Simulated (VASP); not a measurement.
# Be2Si (Fm-3m) in VASP: notebook

Be2Si is run at these levels: PBE; tasks: single point.

All numbers are computed with VASP 6.6.1; they aren't measurements. Logs are shortened: lines on timing, memory, paths and dates and some standing lists are left out, and cuts for length are marked.

## 1. The cell of the first run

Symmetry: Fm-3m, No. 225, cubic system. The conventional cell has a = 5.384 Å, b = 5.384 Å, c = 5.384 Å, α = 90.00°, β = 90.00°, γ = 90.00°. Be (site symmetry -43m) has 4 Si at 2.33 Å and 6 Be at 2.69 Å within 3.1 Å. Si (site symmetry m-3m) has 8 Be at 2.33 Å within 3.1 Å.

## 2. Single point, PBE

File INCAR:

```
SYSTEM = Be2Si
ALGO = Normal
EDIFF = 1E-6
ENCUT = 600
GGA = PE
GGA_COMPAT = .False.
ISIF = 2
ISMEAR = 0
LASPH = .True.
LCHARG = .False.
LREAL = .False.
LWAVE = .False.
NBANDS = 11
NELM = 120
PREC = Accurate
SIGMA = 0.1
```

File KPOINTS:

```
k-points
0
Gamma
  8 8 8
  0 0 0
```

File POSCAR:

```
Be2Si
1.0
    0.0000000000      2.6917778512      2.6917778512
    2.6917778512      0.0000000000      2.6917778512
    2.6917778512      2.6917778512      0.0000000000
Be Si
2 1
Direct
    0.7500000000      0.7500000000      0.7500000000
    0.2500000000      0.2500000000      0.2500000000
    0.0000000000      0.0000000000      0.0000000000
```

Potentials or basis: VASP PAW PBE potentials, release 64 (Be, Si).

Started as:

```console
$ cat potpaw_PBE.64/Be/POTCAR potpaw_PBE.64/Si/POTCAR > POTCAR
$ mpirun -np 1 vasp_std > vasp.out
```

OUTCAR:

```text
SYSTEM = Be2Si
   EDIFF = 1E-6
   ENCUT = 600
   GGA = PE
   ISIF = 2
   ISMEAR = 0
   LASPH = .True.
   LREAL = .False.
   NELM = 120
   PREC = Accurate

 ion  position               nearest neighbor table
   1  0.750  0.750  0.750-   3 2.33   3 2.33   3 2.33   3 2.33
   2  0.250  0.250  0.250-   3 2.33   3 2.33   3 2.33   3 2.33
   3  0.000  0.000  0.000-   1 2.33   1 2.33   1 2.33   1 2.33   2 2.33   2 2.33   2 2.33   2 2.33

  LATTYP: Found a face centered cubic cell.
 ALAT       =     5.3835557024

  Lattice vectors:

 A1 = (   0.0000000000,   2.6917778512,   2.6917778512)
 A2 = (   2.6917778512,   0.0000000000,   2.6917778512)
 A3 = (   2.6917778512,   2.6917778512,   0.0000000000)

Analysis of symmetry for initial positions (statically):
=====================================================================
 Subroutine PRICEL returns:
 Original cell was already a primitive cell.

 Routine SETGRP: Setting up the symmetry group for a
 face centered cubic supercell.

 Subroutine GETGRP returns: Found 48 space group operations
 (whereof 48 operations were pure point group operations)
 out of a pool of 48 trial point group operations.

The static configuration has the point symmetry O_h .

Analysis of symmetry for dynamics (positions and initial velocities):
=====================================================================
 Subroutine PRICEL returns:
 Original cell was already a primitive cell.

 Routine SETGRP: Setting up the symmetry group for a
 face centered cubic supercell.

 Subroutine GETGRP returns: Found 48 space group operations
 (whereof 48 operations were pure point group operations)
 out of a pool of 48 trial point group operations.

The dynamic configuration has the point symmetry O_h .

 Subroutine INISYM returns: Found 48 space group operations
 (whereof 48 operations are pure point group operations),
 and found     1 'primitive' translations

----------------------------------------------------------------------------------------

                                     Primitive cell

  volume of cell :      39.0075

  direct lattice vectors                    reciprocal lattice vectors
     0.000000000  2.691777851  2.691777851    -0.185750841  0.185750841  0.185750841
     2.691777851  0.000000000  2.691777851     0.185750841 -0.185750841  0.185750841
     2.691777851  2.691777851  0.000000000     0.185750841  0.185750841 -0.185750841

  length of vectors
     3.806748744  3.806748744  3.806748744     0.321729894  0.321729894  0.321729894

  position of ions in fractional coordinates (direct lattice)
     0.750000000  0.750000000  0.750000000
     0.250000000  0.250000000  0.250000000
     0.000000000  0.000000000  0.000000000

  ion indices of the primitive-cell ions
   primitive index   ion index
                 1           1
                 2           2
                 3           3

----------------------------------------------------------------------------------------

 KPOINTS: k-points

Automatic generation of k-mesh.
 Grid dimensions read from file:
 generate k-points for:    8    8    8

 Generating k-lattice:

  Cartesian coordinates                     Fractional coordinates (reciprocal lattice)
    -0.023218855  0.023218855  0.023218855     0.125000000  0.000000000  0.000000000
     0.023218855 -0.023218855  0.023218855     0.000000000  0.125000000  0.000000000
     0.023218855  0.023218855 -0.023218855     0.000000000  0.000000000  0.125000000

  Length of vectors
     0.040216237  0.040216237  0.040216237

  Shift w.r.t. Gamma in fractional coordinates (k-lattice)
     0.000000000  0.000000000  0.000000000

 Subroutine IBZKPT returns following result:
 ===========================================

 Found     29 irreducible k-points:

 Following reciprocal coordinates:
            Coordinates               Weight
  0.000000  0.000000  0.000000      1.000000
  0.125000  0.000000  0.000000      8.000000
  0.250000  0.000000  0.000000      8.000000
  0.375000  0.000000  0.000000      8.000000
  0.500000  0.000000  0.000000      4.000000
  0.125000  0.125000  0.000000      6.000000
[... 16 lines left out ...]
  0.500000  0.250000  0.125000     48.000000
 -0.375000  0.250000  0.125000     24.000000
 [... further k-points ...]
   k-points           NKPTS =     29   k-points in BZ     NKDIM =     29   number of bands    NBANDS=     11
   number of dos      NEDOS =    301   number of ions     NIONS =      3
   total plane-waves  NPLWV =  27000
   dimension x,y,z NGX =    30 NGY =   30 NGZ =   30
   dimension x,y,z NGXF=    60 NGYF=   60 NGZF=   60
   ions per type =               2   1
   NGX,Y,Z   is equivalent  to a cutoff of  13.10, 13.10, 13.10 a.u.
   NGXF,Y,Z  is equivalent  to a cutoff of  26.20, 26.20, 26.20 a.u.
 SYSTEM =  Be2Si
   PREC   = accura    normal or accurate (medium, high low for compatibility)
   ISTART =      0    job   : 0-new  1-cont  2-samecut
   ICHARG =      2    charge: 1-file 2-atom 10-const
   ISPIN  =      1    spin polarized calculation?
   LNONCOLLINEAR =      F non collinear calculations
   LSORBIT =      F    spin-orbit coupling
   LASPH  =      T    aspherical Exc in radial PAW
   ENCUT  =  600.0 eV  44.10 Ry    6.64 a.u.   7.60  7.60  7.60*2*pi/ulx,y,z
   NELM   =    120;   NELMIN=  2; NELMDL= -5     # of ELM steps
   EDIFF  = 0.1E-05   stopping-criterion for ELM
   LREAL  =      F    real-space projection
   EDIFFG = 0.1E-04   stopping-criterion for IOM
   NSW    =      0    number of steps for IOM
   IBRION =     -1    ionic relax: 0-MD 1-quasi-New 2-CG
   NFREE  =      0    steps in history (QN), initial steepest desc. (CG)
   ISIF   =      2    stress and relaxation
   ISYM   =      2    0-nonsym 1-usesym 2-fastsym
   POTIM  = 0.5000    time-step for ionic-motion
   TEBEG  =    0.0;   TEEND  =   0.0 temperature during run
   PSTRESS=    0.0 pullay stress
   NELECT =       8.0000    total number of electrons
   NUPDOWN=      -1.0000    fix difference up-down
   EMIN   =  10.00;   EMAX   =-10.00  energy-range for DOS
   EFERMI =   0.00;   METHOD = LEGACY
   ISMEAR =     0;   SIGMA  =   0.10  broadening in eV -4-tet -1-fermi 0-gaus
   EFERMI_NEDOS =   21; number of points for ismear=-14 and -15
   IALGO  =     38    algorithm
   IMIX   =      4    mixing-type and parameters
     AMIX     =   0.40;   BMIX     =  1.00
     AMIX_MAG =   1.60;   BMIX_MAG =  1.00
  volume/ion in A,a.u.               =      13.00        87.75
  Fermi-wavevector in a.u.,A,eV,Ry     =   0.965433  1.824404 12.681466  0.932061
  Thomas-Fermi vector in A             =   2.095150
   LORBIT       =      0    0 simple, 1 ext, 2 COOP (PROOUT), +10 PAW based schemes
   GGA     = PE    functional components
   LHFCALC =     F    Hartree Fock is set to
   AEXX    =    0.0000 exact exchange contribution
   IVDW    =     0    specifies the selected vdW correction
   LEPSILON=     F    determine dielectric tensor
   LRPA    =     F    only Hartree local field effects (RPA)
 non-spin polarized calculation
 Gauss-broadening in eV      SIGMA  =   0.10
  energy-cutoff  :      600.00
  volume of cell :       39.01
 maximum number of plane-waves:      1316
   NGX = 15   NGY = 15   NGZ = 15

 number of electron       8.0000000 magnetization

 Free energy of the ion-electron system (eV)
  ---------------------------------------------------
  ext. energy  EPLUGINS =         0.00000000
  ---------------------------------------------------
  free energy    TOTEN  =       -12.20906619 eV

  energy without entropy =      -12.20660653  energy(sigma->0) =      -12.20783636

 E-fermi :   6.1622     XC(G=0):  -9.7609

 val. band max:        5.9721065021   @ k =   0.3750   0.3750   0.0000
 cond. band min:       6.2148538497   @ k =   0.2500   0.2500   0.0000
 fundamental gap:      0.2427473475
 Fermi energy:         6.1621765560

 k-point     1 :       0.0000    0.0000    0.0000
  band No.  band energies     occupation
      1      -5.5165      2.00000
      2       6.6381      0.00000
      3       6.6381      0.00000
      4       6.6381      0.00000
      5       6.8897      0.00000
      6       6.8897      0.00000
      7       6.8897      0.00000
      8      11.6583      0.00000
      9      12.9507      0.00000
     10      13.4052      0.00000
     11      13.4052      0.00000

 k-point     2 :       0.1250    0.0000    0.0000
  band No.  band energies     occupation
      1      -5.3218      2.00000
      2       4.4897      2.00000
      3       5.8752      1.99995
      4       5.8752      1.99995
      5       7.7084      0.00000
      6       7.7084      0.00000
      7       8.1115      0.00000
      8      12.1629      0.00000
      9      12.2956      0.00000
     10      12.2956      0.00000
     11      13.1573      0.00000

 k-point     3 :       0.2500    0.0000    0.0000
  band No.  band energies     occupation
      1      -4.7504      2.00000
      2       2.1445      2.00000
      3       5.2686      2.00000
      4       5.2686      2.00000
      5       8.0269      0.00000
      6       8.0269      0.00000
      7       8.4203      0.00000
      8      12.3140      0.00000
      9      12.3140      0.00000
     10      12.4066      0.00000
     11      13.8614      0.00000
[... 267 lines left out ...]
 k-point    23 :       0.5000    0.2500    0.1250
  band No.  band energies     occupation
      1      -3.4061      2.00000
      2       0.5652      2.00000
      3       2.4552      2.00000
      4       3.6930      2.00000
      5       7.8767      0.00000
      6       8.7702      0.00000
      7      10.4770      0.00000
      8      11.3072      0.00000
      9      14.2107      0.00000
     10      14.9065      0.00000
     11      15.6628      0.00000

 k-point    24 :      -0.3750    0.2500    0.1250
  band No.  band energies     occupation
      1      -2.7924      2.00000
      2      -0.3957      2.00000
      3       2.4833      2.00000
      4       3.3010      2.00000
      5       8.1659      0.00000
      6       8.3256      0.00000
      7      11.2211      0.00000
      8      12.7469      0.00000
      9      12.9494      0.00000
     10      14.2935      0.00000
     11      16.8217      0.00000

 [... further k-points ...]

------------------------ aborting loop because EDIFF is reached ----------------------------------------

  FORCE on cell =-STRESS in cart. coord.  units (eV):
  Direction    XX          YY          ZZ          XY          YZ          ZX
  --------------------------------------------------------------------------------------
  -------------------------------------------------------------------------------------
  Total       -1.2217162     -1.2217162     -1.2217162      0.0000000     -0.0000000      0.0000000
  in kB      -50.1803032    -50.1803032    -50.1803032      0.0000000     -0.0000000      0.0000000
  external PRESSURE =     -50.1803032 kB  Pullay stress =       0.0000000 kB

 VOLUME and BASIS-vectors are now :
 -----------------------------------------------------------------------------
  energy-cutoff  :      600.00
  volume of cell :       39.01
      direct lattice vectors                 reciprocal lattice vectors
     0.000000000  2.691777851  2.691777851    -0.185750841  0.185750841  0.185750841
     2.691777851  0.000000000  2.691777851     0.185750841 -0.185750841  0.185750841
     2.691777851  2.691777851  0.000000000     0.185750841  0.185750841 -0.185750841

 POSITION                                       TOTAL-FORCE (eV/Angst)
 -----------------------------------------------------------------------------------
      4.03767      4.03767      4.03767         0.000000     -0.000000      0.000000
      1.34589      1.34589      1.34589        -0.000000      0.000000     -0.000000
      0.00000      0.00000      0.00000         0.000000      0.000000      0.000000
 -----------------------------------------------------------------------------------
    total drift:                               -0.000000      0.000000     -0.000000

  FREE ENERGIE OF THE ION-ELECTRON SYSTEM (eV)
  ---------------------------------------------------
  free  energy   TOTEN  =       -12.2090661864 eV

  energy  without entropy=      -12.2066065325  energy(sigma->0) =      -12.20783636
```

It took 12 s on 1 thread of Intel Xeon (Emerald Rapids), shared host; peak memory 0.16 GiB.

Results:

* Free energy: -12.2091 eV
* Pressure: -5.0 GPa
* Band gap on the k mesh: zero (bands 4 and 5 overlap by 0.76 eV)

Levels at points of the mesh, in eV from the Fermi level:
```
           k point  band 1  band 2  band 3  band 4  band 5  band 6  band 7  band 8  band 9
(0.00, 0.00, 0.00)  -11.68    0.48    0.48    0.48    0.73    0.73    0.73    5.50    6.79
(0.50, 0.00, 0.00)   -9.39   -7.06   -1.32   -1.32    1.31    1.31    2.23    6.05    9.93
(0.50, 0.50, 0.00)   -8.49   -6.23   -3.71   -3.71   -0.28    0.39    7.46    7.46   10.45
```

Caveat: the cell stands under tension.

## 3. Single point, PBE

This run uses another cell than the first one, of 12.27 Å³/atom.

File INCAR:

```
SYSTEM = Be2Si
ALGO = Normal
EDIFF = 1E-6
ENCUT = 600
GGA = PE
GGA_COMPAT = .FALSE.
ISIF = 2
ISMEAR = 0
ISYM = 0
LASPH = .TRUE.
LCHARG = .FALSE.
LREAL = .FALSE.
LWAVE = .FALSE.
NBANDS = 11
NELM = 120
PREC = Accurate
SIGMA = 0.1
```

File KPOINTS:

```
Automatic mesh
0
Gamma
  4 4 4
  0.5 0.5 0
```

File POSCAR:

```
Be2Si
1.0
    0.0000000000      2.6400000000      2.6400000000
    2.6400000000      0.0000000000      2.6400000000
    2.6400000000      2.6400000000      0.0000000000
Be Si
2 1
Direct
    0.7500000000      0.7500000000      0.7500000000
    0.2500000000      0.2500000000      0.2500000000
    0.0000000000      0.0000000000      0.0000000000
```

Potentials or basis: VASP PAW PBE potentials, release 64 (Be, Si).

Started as:

```console
$ cat potpaw_PBE.64/Be/POTCAR potpaw_PBE.64/Si/POTCAR > POTCAR
$ mpirun -np 1 vasp_std > vasp.out
```

OUTCAR:

```text
SYSTEM = Be2Si
   EDIFF = 1E-6
   ENCUT = 600
   GGA = PE
   ISIF = 2
   ISMEAR = 0
   ISYM = 0
   LASPH = .TRUE.
   LREAL = .FALSE.
   NELM = 120
   PREC = Accurate

 ion  position               nearest neighbor table
   1  0.750  0.750  0.750-   3 2.29   3 2.29   3 2.29   3 2.29
   2  0.250  0.250  0.250-   3 2.29   3 2.29   3 2.29   3 2.29
   3  0.000  0.000  0.000-   1 2.29   1 2.29   1 2.29   2 2.29   2 2.29   2 2.29   2 2.29   1 2.29

[... 494 lines left out ...]

  FORCE on cell =-STRESS in cart. coord.  units (eV):
  Direction    XX          YY          ZZ          XY          YZ          ZX
  --------------------------------------------------------------------------------------
  -------------------------------------------------------------------------------------
  Total        0.1093706      0.1093692      0.1093713      0.0000054     -0.0000038      0.0000028
  in kB        4.7617793      4.7617209      4.7618125      0.0002337     -0.0001664      0.0001224
  external PRESSURE =       4.7617709 kB  Pullay stress =       0.0000000 kB

 VOLUME and BASIS-vectors are now :
 -----------------------------------------------------------------------------
  energy-cutoff  :      600.00
  volume of cell :       36.80
      direct lattice vectors                 reciprocal lattice vectors
     0.000000000  2.640000000  2.640000000    -0.189393939  0.189393939  0.189393939
     2.640000000  0.000000000  2.640000000     0.189393939 -0.189393939  0.189393939
     2.640000000  2.640000000  0.000000000     0.189393939  0.189393939 -0.189393939

 POSITION                                       TOTAL-FORCE (eV/Angst)
 -----------------------------------------------------------------------------------
      3.96000      3.96000      3.96000         0.000000     -0.000000     -0.000001
      1.32000      1.32000      1.32000        -0.000001      0.000000      0.000001
      0.00000      0.00000      0.00000         0.000000      0.000000     -0.000000
 -----------------------------------------------------------------------------------
    total drift:                               -0.000001     -0.000000      0.000000

  FREE ENERGIE OF THE ION-ELECTRON SYSTEM (eV)
  ---------------------------------------------------
  free  energy   TOTEN  =       -12.2927606454 eV

  energy  without entropy=      -12.2887939328  energy(sigma->0) =      -12.29077729
```

stdout:

```text
POSCAR found type information on POSCAR BeSi
 POSCAR found :  2 types and       3 ions
 scaLAPACK will be used
 LDA part: xc-table for (Slater+PW92), standard interpolation
 POSCAR, INCAR and KPOINTS ok, starting setup
 FFT: planning ... GRIDC
 FFT: planning ... GRID_SOFT
 FFT: planning ... GRID
 WAVECAR not read
 entering main loop
```

Run time: 48 s. Hardware: 1 thread of Intel Xeon 8481C, shared host; peak memory 0.19 GiB.

What came out:

| Quantity | Value |
| --- | --- |
| Free energy | -12.2928 eV |
| Pressure | 0.5 GPa |
| Band gap on the k mesh | zero (bands 4 and 5 overlap by 0.32 eV) |

Caveat: the k points lie up to 0.52 Å⁻¹ apart.

The gap in the log of VASP goes by the Fermi energy; the results here count the filled bands.